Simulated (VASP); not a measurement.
Write the native input for VASP 6.6.1 that does the following.

```
Task                   : single point
Functional             : r2SCAN
Potentials or basis    : VASP PAW PBE potentials, release 64 (Mn_pv, S)
Cutoff                 : 520 eV
k mesh                 : 9 × 9 × 9
Occupations            : fermi-dirac, width 0.05 eV
Spin                   : collinear spin, ferromagnetic start
Starting moments       : [4.0, 0.0] μB
Dipole correction      : no
Further INCAR settings : ALGO = Normal; EDIFF = 1e-06; NBANDS = 20
```

The system is MnS.

```
Mn S
1.0
     0.00000    2.62175    2.62175
     2.62175    0.00000    2.62175
     2.62175    2.62175    0.00000
Mn S
1 1
Direct
  0.00000 0.00000 0.00000
  0.50000 0.50000 0.50000
```

One way to write it, as run:

POSCAR

```
MnS
1.0
    0.0000000000      2.6217488470      2.6217488470
    2.6217488470      0.0000000000      2.6217488470
    2.6217488470      2.6217488470      0.0000000000
Mn S
1 1
Direct
    0.0000000000      0.0000000000      0.0000000000
    0.5000000000      0.5000000000      0.5000000000
```

INCAR.step1

```
SYSTEM = MnS
ALGO = Normal ; EDIFF = 1E-4
ENCUT = 520 ; GGA = PE
ISMEAR = -1 ; ISPIN = 2
LASPH = .TRUE. ; LCHARG = .FALSE.
LMAXMIX = 4 ; LREAL = .FALSE.
LWAVE = .TRUE. ; MAGMOM = 4 0
NBANDS = 20 ; NELM = 150
PREC = Accurate ; SIGMA = 0.05
```

INCAR.step2

```
SYSTEM = MnS
ALGO = Normal ; EDIFF = 1E-6
ENCUT = 520 ; ISIF = 2
ISMEAR = -1 ; ISPIN = 2
ISTART = 1 ; LASPH = .TRUE.
LCHARG = .FALSE. ; LMAXMIX = 4
LMIXTAU = .TRUE. ; LORBIT = 11
LREAL = .FALSE. ; LWAVE = .FALSE.
MAGMOM = 4 0 ; METAGGA = R2SCAN
NBANDS = 20 ; NELM = 150
PREC = Accurate ; SIGMA = 0.05
```

KPOINTS

```
k-points
0
G
  9 9 9
  0 0 0
```

Potentials or basis: VASP PAW PBE potentials, release 64 (Mn_pv, S).

Run with:

```bash
$ cat potpaw_PBE.64/Mn_pv/POTCAR potpaw_PBE.64/S/POTCAR > POTCAR
$ cp INCAR.step1 INCAR
$ mpirun -np 1 vasp_std > vasp.out
$ cp INCAR.step2 INCAR
$ mpirun -np 1 vasp_std > vasp.out
```

Results of the run:

- Pressure: -1.1 GPa
- Band gap on the k mesh: 0.05 eV (least direct gap 1.95 eV)
- Net moment: 4.99 μB per cell
- Site moments: Mn +4.51; S +0.13 μB
- Valence electrons inside the program's atomic spheres: Mn 11.26; S 3.78

Caveat: the smearing spreads over this small gap; the PAW data sets were made with another functional, which shifts forces and pressure a little; an odd mesh through Γ misses points on the zone boundary, where band edges can lie; a cell with one magnetic atom can't hold antiferromagnetic order, which such compounds often take.

Run time: 3 min on 1 thread of Oxide Virtual Turin-like Processor, with other jobs on the host, peak memory 0.17 GiB.
